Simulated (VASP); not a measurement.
# MgS (I4/mmm) in VASP: a series of runs, part 2 of 2

VASP 6.6.1. The steps go on from the part before.

### 3 Single point, PBE

Contents of INCAR:

```
SYSTEM = MgS
ALGO     = Normal         ! electronic algorithm
EDIFF    = 1E-6           ! SCF threshold, eV
ENCUT    = 600            ! plane-wave cutoff, eV
GGA      = PE             ! functional
GGA_COMPAT= .FALSE.      
ISIF     = 2              ! what is computed and relaxed
ISMEAR   = 0              ! smearing method
LASPH    = .TRUE.         ! aspherical terms in the spheres
LCHARG   = .FALSE.        ! write CHGCAR
LREAL    = .FALSE.        ! projectors in reciprocal space
LWAVE    = .FALSE.        ! write WAVECAR
NBANDS   = 16             ! bands
NELM     = 120            ! most SCF steps
PREC     = Accurate       ! precision mode
SIGMA    = 0.02           ! smearing width, eV
```

Contents of KPOINTS:

```
k-points
0
G
  6 6 4
  0 0 0
```

Contents of POSCAR:

```
MgS
1.0
    3.6734772213      0.0000000000      0.0000000000
    0.0000000000      3.6734772213      0.0000000000
    0.0000000000      0.0000000000      5.2500930598
Mg S
2 2
Direct
    0.0000000000      0.0000000000      0.0000000000
    0.5000000000      0.5000000000      0.5000000000
    0.5000000000      0.5000000000      0.0000000000
    0.0000000000      0.0000000000      0.5000000000
```

Potentials or basis: VASP PAW PBE potentials, release 64 (Mg, S).

Run with:

```bash
> cat potpaw_PBE.64/Mg/POTCAR potpaw_PBE.64/S/POTCAR > POTCAR
> mpirun -np 1 vasp_std > vasp.out
```

Wall time 31 s (1 thread of Intel Xeon 8481C, shared host); peak memory 0.2 GiB.

It converged, with:

* Free energy: -17.0029 eV
* Pressure: 0.5 GPa
* Band gap on the k mesh: 2.72 eV

Stress tensor (GPa, compression positive):
```
 0.83  0.00  0.00
 0.00  0.83  0.00
 0.00  0.00 -0.27
```

Levels at points of the mesh, in eV from the valence-band top:
| k point | band 5 | band 6 | band 7 | band 8 | band 9 | band 10 | band 11 | band 12 |
| --- | --- | --- | --- | --- | --- | --- | --- | --- |
| (0.00, 0.00, 0.00) | -1.67 | -0.04 | -0.04 | 0.00 | 2.77 | 3.63 | 4.41 | 7.86 |
| (0.50, 0.00, 0.00) | -2.33 | -2.33 | -0.63 | -0.63 | 5.68 | 5.68 | 7.50 | 7.50 |
| (0.50, 0.50, 0.00) | -1.76 | -1.76 | -1.67 | -1.67 | 2.72 | 2.72 | 4.37 | 4.37 |
| (0.00, 0.00, 0.50) | -0.98 | -0.98 | -0.98 | -0.98 | 4.93 | 4.93 | 5.61 | 5.61 |
| (0.50, 0.00, 0.50) | -0.63 | -0.63 | -0.60 | -0.60 | 4.51 | 4.51 | 6.82 | 6.82 |
| (0.50, 0.50, 0.50) | -3.25 | -3.25 | -2.32 | -2.32 | 5.13 | 5.13 | 7.87 | 7.87 |

### 4 Single point, PBE

Contents of INCAR:

```
  PREC = Accurate
  ENCUT = 600
  EDIFF = 1E-6
  ISMEAR = 0
  SIGMA = 0.1
  LREAL = F
  LASPH = T
  NELM = 120
  ALGO = Normal
  ISIF = 2
  LWAVE = F
  LCHARG = T
  GGA = PE
  LELF = T
  LVHAR = T
  NBANDS = 16
  GGA_COMPAT = F
```

Contents of KPOINTS:

```
Automatic mesh
0
Gamma
  6 6 4
```

Changes to POSCAR since step 3:

```diff
@@ -4,3 +4,3 @@
     0.0000000000      3.6734772213      0.0000000000
-    0.0000000000      0.0000000000      5.2500930598
+    0.0000000000      0.0000000000      5.2572732794
 Mg S
```

Potentials or basis: VASP PAW PBE potentials, release 64 (Mg, S).

Run with:

```bash
> cat potpaw_PBE.64/Mg/POTCAR potpaw_PBE.64/S/POTCAR > POTCAR
> mpirun -np 1 vasp_std > vasp.out
```

OUTCAR:

```text
PREC = Accurate
   ENCUT = 600
   EDIFF = 1E-6
   ISMEAR = 0
   LREAL = F
   LASPH = T
   NELM = 120
   ISIF = 2
   GGA = PE

 ion  position               nearest neighbor table
   1  0.000  0.000  0.000-   3 2.60   3 2.60   3 2.60   3 2.60   4 2.63   4 2.63
   2  0.500  0.500  0.500-   4 2.60   4 2.60   4 2.60   4 2.60   3 2.63   3 2.63
   3  0.500  0.500  0.000-   1 2.60   1 2.60   1 2.60   1 2.60   2 2.63   2 2.63
   4  0.000  0.000  0.500-   2 2.60   2 2.60   2 2.60   2 2.60   1 2.63   1 2.63

  LATTYP: Found a simple tetragonal cell.
 ALAT       =     3.6734772213
 C/A-ratio  =     1.4311435631

  Lattice vectors:

 A1 = (   3.6734772213,   0.0000000000,   0.0000000000)
 A2 = (   0.0000000000,   3.6734772213,   0.0000000000)
 A3 = (   0.0000000000,   0.0000000000,   5.2572732794)

Analysis of symmetry for initial positions (statically):
=====================================================================
 Subroutine PRICEL returns following result:

  LATTYP: Found a body centered tetragonal cell.
 ALAT       =     3.6734772213
 C/A-ratio  =     1.4311435631

  Lattice vectors:

 A1 = (   1.8367386107,  -1.8367386106,  -2.6286366397)
 A2 = (  -1.8367386107,   1.8367386106,  -2.6286366397)
 A3 = (   1.8367386107,   1.8367386107,   2.6286366397)

   2 primitive cells build up your supercell.

 Routine SETGRP: Setting up the symmetry group for a
 simple tetragonal supercell.

 Subroutine GETGRP returns: Found 16 space group operations
 (whereof 16 operations were pure point group operations)
 out of a pool of 16 trial point group operations.

The static configuration has the point symmetry D_4h.

Analysis of symmetry for dynamics (positions and initial velocities):
=====================================================================
[... 139 lines left out ...]
   IMIX   =      4    mixing-type and parameters
     AMIX     =   0.40;   BMIX     =  1.00
     AMIX_MAG =   1.60;   BMIX_MAG =  1.00
  volume/ion in A,a.u.               =      17.74       119.69
  Fermi-wavevector in a.u.,A,eV,Ry     =   0.996498  1.883108 13.510696  0.993008
  Thomas-Fermi vector in A             =   2.128590
   LORBIT       =      0    0 simple, 1 ext, 2 COOP (PROOUT), +10 PAW based schemes
   GGA     = PE    functional components
   LHFCALC =     F    Hartree Fock is set to
   AEXX    =    0.0000 exact exchange contribution
   IVDW    =     0    specifies the selected vdW correction
   LEPSILON=     F    determine dielectric tensor
   LRPA    =     F    only Hartree local field effects (RPA)
 non-spin polarized calculation
 Gauss-broadening in eV      SIGMA  =   0.10
  energy-cutoff  :      600.00
  volume of cell :       70.94
 maximum number of plane-waves:      2405
 NGX is ok and might be reduce to    30

 number of electron      16.0000001 magnetization

 Free energy of the ion-electron system (eV)
  ---------------------------------------------------
  ext. energy  EPLUGINS =         0.00000000
  ---------------------------------------------------
  free energy    TOTEN  =       -17.00270381 eV

  energy without entropy =      -17.00270381  energy(sigma->0) =      -17.00270381

 E-fermi :   4.1257     XC(G=0):  -9.6584

 val. band max:        3.6952526617   @ k =   0.0000   0.0000   0.0000
 cond. band min:       6.4019158015   @ k =   0.5000   0.5000   0.0000
 fundamental gap:      2.7066631399
 Fermi energy:         4.1257374972

 k-point     1 :       0.0000    0.0000    0.0000
  band No.  band energies     occupation
      1      -8.9645      2.00000
      2      -7.3417      2.00000
      3      -0.5014      2.00000
      4       2.0303      2.00000
      5       2.0303      2.00000
      6       3.6448      2.00000
[... 433 lines left out ...]
      3      -1.1293      2.00000
      4      -1.1293      2.00000
      5       3.0636      2.00000
      6       3.0636      2.00000
[... 8 lines left out ...]
     15      13.6974      0.00000
     16      13.6974      0.00000

 [... further k-points ...]

------------------------ aborting loop because EDIFF is reached ----------------------------------------

  FORCE on cell =-STRESS in cart. coord.  units (eV):
  Direction    XX          YY          ZZ          XY          YZ          ZX
  --------------------------------------------------------------------------------------
  -------------------------------------------------------------------------------------
  Total        0.3407310      0.3407310     -0.2007023      0.0000000      0.0000000      0.0000000
  in kB        7.6949705      7.6949705     -4.5326025      0.0000000      0.0000000      0.0000000
  external PRESSURE =       3.6191129 kB  Pullay stress =       0.0000000 kB

 VOLUME and BASIS-vectors are now :
 -----------------------------------------------------------------------------
  energy-cutoff  :      600.00
  volume of cell :       70.94
      direct lattice vectors                 reciprocal lattice vectors
     3.673477221  0.000000000  0.000000000     0.272221642  0.000000000  0.000000000
     0.000000000  3.673477221  0.000000000     0.000000000  0.272221642  0.000000000
     0.000000000  0.000000000  5.257273279     0.000000000  0.000000000  0.190212672

 POSITION                                       TOTAL-FORCE (eV/Angst)
 -----------------------------------------------------------------------------------
      0.00000      0.00000      0.00000        -0.000000      0.000000     -0.000000
      1.83674      1.83674      2.62864         0.000000      0.000000     -0.000000
      1.83674      1.83674      0.00000        -0.000000     -0.000000      0.000000
      0.00000      0.00000      2.62864        -0.000000     -0.000000     -0.000000
 -----------------------------------------------------------------------------------
    total drift:                                0.000000      0.000000      0.000000

  FREE ENERGIE OF THE ION-ELECTRON SYSTEM (eV)
  ---------------------------------------------------
  free  energy   TOTEN  =       -17.0027038110 eV

  energy  without entropy=      -17.0027038110  energy(sigma->0) =      -17.00270381
```

It took 28 s on 1 thread of Intel Xeon 8481C, shared host; peak memory 0.2 GiB.

What came out:

```
Free energy            : -17.0027 eV
Pressure               : 0.4 GPa
Band gap on the k mesh : 2.71 eV
```

Levels at points of the mesh, in eV from the valence-band top:
| k point | band 4 | band 5 | band 6 | band 7 | band 8 | band 9 | band 10 | band 11 | band 12 | band 13 |
| --- | --- | --- | --- | --- | --- | --- | --- | --- | --- | --- |
| (0.00, 0.00, 0.00) | -1.67 | -1.67 | -0.05 | -0.05 | 0.00 | 2.77 | 3.62 | 4.41 | 7.84 | 7.97 |
| (0.50, 0.00, 0.00) | -3.75 | -2.32 | -2.32 | -0.63 | -0.63 | 5.68 | 5.68 | 7.49 | 7.49 | 7.81 |
| (0.50, 0.50, 0.00) | -4.18 | -1.77 | -1.77 | -1.67 | -1.67 | 2.71 | 2.71 | 4.37 | 4.37 | 11.94 |
| (0.00, 0.00, 0.50) | -2.55 | -0.98 | -0.98 | -0.98 | -0.98 | 4.92 | 4.92 | 5.61 | 5.61 | 8.09 |
| (0.50, 0.00, 0.50) | -4.82 | -0.63 | -0.63 | -0.60 | -0.60 | 4.50 | 4.50 | 6.81 | 6.81 | 6.93 |
| (0.50, 0.50, 0.50) | -3.25 | -3.25 | -3.25 | -2.32 | -2.32 | 5.12 | 5.12 | 7.86 | 7.86 | 7.86 |

A k mesh can miss the band edges.

### 5 Summary

```csv
cell,smearing,gap on the mesh (eV),pressure (GPa)
"a = 3.673, b = 3.673, c = 5.257 Å, 4 atoms",gaussian 0.02 eV,2.71,0.4
"a = 3.673, b = 3.673, c = 5.250 Å, 4 atoms",gaussian 0.02 eV,2.72,0.5
"a = 3.673, b = 3.673, c = 5.257 Å, 4 atoms",gaussian 0.1 eV,2.71,0.4
```

Alike in all rows: task single point; level PBE; potentials or basis VASP PAW PBE potentials, release 64 (Mg, S); no spin polarisation; k mesh 6 × 6 × 4; cutoff (eV) 600.

Absolute energies hang on the potentials; compare differences alone.
